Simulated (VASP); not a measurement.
# Sn3O2: single point with r2SCAN

Crystal: Sn3O2.

```xyz
5
Lattice="3.2854 0.0000 0.0000 -1.6427 2.8453 0.0000 0.0000 0.0000 11.7346" Properties=species:S:1:pos:R:3 pbc="T T T"
Sn    0.0000    0.0000    0.0000
Sn    0.0000    1.8968    7.7359
Sn    1.6427    0.9484    3.9987
O     0.0000    1.8968    2.9405
O     1.6427    0.9484    8.7941
```

* Program: VASP 6.6.1
* Task: single point
* Functional: r2SCAN
* Potentials or basis: VASP PAW PBE potentials, release 64 (Sn_d, O)
* Cutoff: 520 eV
* k mesh: 6 × 6 × 4
* Occupations: gaussian, width 0.1 eV
* Spin: no spin polarisation

The pressure is 0.4 GPa. The largest force is 0.128 eV/Å. The band gap on the k mesh is zero (bands 27 and 28 overlap by 1.74 eV).

Forces on the atoms (eV/Å):
```
Sn   0.000  0.000  0.000
Sn   0.000  0.000 -0.128
Sn   0.000  0.000  0.128
O    0.000  0.000 -0.123
O    0.000  0.000  0.123
```

Stress tensor (GPa, compression positive):
```
0.46 0.00 0.00
0.00 0.46 0.00
0.00 0.00 0.33
```

Levels at points of the mesh, in eV from the Fermi level:
| k point | band 24 | band 25 | band 26 | band 27 | band 28 | band 29 | band 30 | band 31 |
| --- | --- | --- | --- | --- | --- | --- | --- | --- |
| (0.00, 0.00, 0.00) | -4.59 | -3.94 | -3.78 | -0.63 | -0.33 | 2.15 | 7.13 | 7.45 |
| (0.50, 0.00, 0.00) | -5.39 | -3.51 | -2.82 | -2.35 | -0.34 | 0.28 | 1.66 | 3.84 |
| (0.00, 0.00, 0.50) | -4.59 | -4.41 | -3.11 | -1.44 | 0.59 | 1.71 | 7.39 | 7.39 |
| (0.50, 0.00, 0.50) | -5.39 | -3.49 | -2.71 | -2.44 | -0.29 | 0.14 | 1.79 | 3.67 |

It took 3.3 min on 1 thread of Intel(R) Xeon(R) 6975P-C (Granite Rapids), with other jobs on the host, peak memory 0.26 GiB.

Caveat: the k points lie up to 0.37 Å⁻¹ apart, too coarse for converged energies and pressures of a metal; the PAW data sets were made with another functional, which shifts forces and pressure a little; spin-orbit coupling is left out, which moves the levels of the heavy elements.
